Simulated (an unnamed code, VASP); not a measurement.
## One calculation of TiAl3, two programs

INCAR

```
SYSTEM = TiAl3
ALGO     = Fast           ! electronic algorithm
EDIFF    = 1E-7           ! SCF threshold, eV
ENCUT    = 520            ! plane-wave cutoff, eV
ISIF     = 2              ! what is computed and relaxed
ISMEAR   = 0              ! smearing method
LASPH    = .True.         ! aspherical terms in the spheres
LCHARG   = .False.        ! write CHGCAR
LREAL    = .False.        ! projectors in reciprocal space
LWAVE    = .False.        ! write WAVECAR
NBANDS   = 31             ! bands
NELM     = 60             ! most SCF steps
PREC     = Accurate       ! precision mode
SIGMA    = 0.15           ! smearing width, eV
```

File KPOINTS:

```
k-points
0
Gamma
  10 8 8
  0 0 0
```

File POSCAR:

```
TiAl3
1.0
   -3.9105245017      0.0000000000      0.0000000000
    0.0000000000      3.9105245017      3.9105245017
    0.0000000000      3.9105245017     -3.9105245017
Ti Al
2 6
Direct
    0.0000000000      0.5000000000      0.5000000000
    0.0000000000      0.0000000000      0.0000000000
    0.5000000000      0.7315881476      0.7684118524
    0.5000000000      0.2684118524      0.2315881476
    0.5000000000      0.7315881476      0.2315881476
    0.5000000000      0.2684118524      0.7684118524
    0.0000000000      0.5000000000      0.0000000000
    0.0000000000      0.0000000000      0.5000000000
```

Input for the unnamed code:

```yaml
crystal:
  lattice:
    - [-3.9105245017, 0.0, 0.0]
    - [0.0, 3.9105245017, 3.9105245017]
    - [0.0, 3.9105245017, -3.9105245017]
  atoms:
    - { symbol: Ti, position: [0.0, 0.5, 0.5] }
    - { symbol: Ti, position: [0.0, 0.0, 0.0] }
    - { symbol: Al, position: [0.5, 0.7315881476, 0.7684118524] }
    - { symbol: Al, position: [0.5, 0.2684118524, 0.2315881476] }
    - { symbol: Al, position: [0.5, 0.7315881476, 0.2315881476] }
    - { symbol: Al, position: [0.5, 0.2684118524, 0.7684118524] }
    - { symbol: Al, position: [0.0, 0.5, 0.0] }
    - { symbol: Al, position: [0.0, 0.0, 0.5] }
basis:
  ecutwfc: 520.0
kpoints:
  mp_grid: { grid: [10, 8, 8] }
hamiltonian:
  xc: lda
  pseudopotentials: { kind: paw, paw: { folder: soft_1 } }
scf:
  occupations: { method: gaussian, width: 0.15 }
output:
  forces: true
  stress: true
  eigenvalues: true
  write_density: true
  write_potential: true
  elf: true
  volumetric_format: npy
```

Change from the starting cell: mode 4 frozen in at +0.000 Å and mode 18 at -0.144 Å (largest displacements).

Alike in both runs: task single point; functional LDA; k mesh 10 × 8 × 8; occupations gaussian, width 0.15 eV; no spin polarisation.

|  | VASP | unnamed code |
| --- | --- | --- |
| version | VASP 6.6.1 | unnamed code |
| potentials or method | VASP PAW LDA potentials, release 64 (Ti_sv, Al) | scalar-relativistic, plane waves, PAW |
| plane-wave cutoff (eV) | 520 | 520 |
| valence electrons in the cell | 42 | 42 |

```tsv
	VASP	unnamed code	unnamed code less VASP
gap on the k mesh at the Fermi level (eV)	none	none	-
pressure (GPa)	1.8	1.6	-0.21
traceless stress, the component that is largest in VASP (GPa)	-0.89	-0.89	+0.006
rms of the force components (eV/Å)	0.569	0.564	-0.0050
```

The unnamed code warns that its potentials were made for another functional, while VASP's fit it. LDA's correlation is that of Perdew and Zunger in VASP and of Perdew and Wang (1992) in the unnamed code. Atom by atom the forces differ by 0.005 eV/Å (rms over components). A gap of «none» marks a metal or a gap that the smearing closes.

Run times:

|  | unnamed code | VASP |
| --- | --- | --- |
| wall time | 17 s | not given |
| run on | 4 threads | 1 core |
| processor | Arm Neoverse N1 | Intel Xeon 8259CL |
| launch command | `dft run input.yaml --threads 4 --pin off --max-ram 8192MiB --backend cpu --events-out ev --progress --plain --runs-dir out` | `mpirun -np 1 vasp_std > vasp.out` |

Each time is that of a single run on a host shared with other jobs, which can slow it. A run may also have computed things that aren't shown. The unnamed code was a development build.
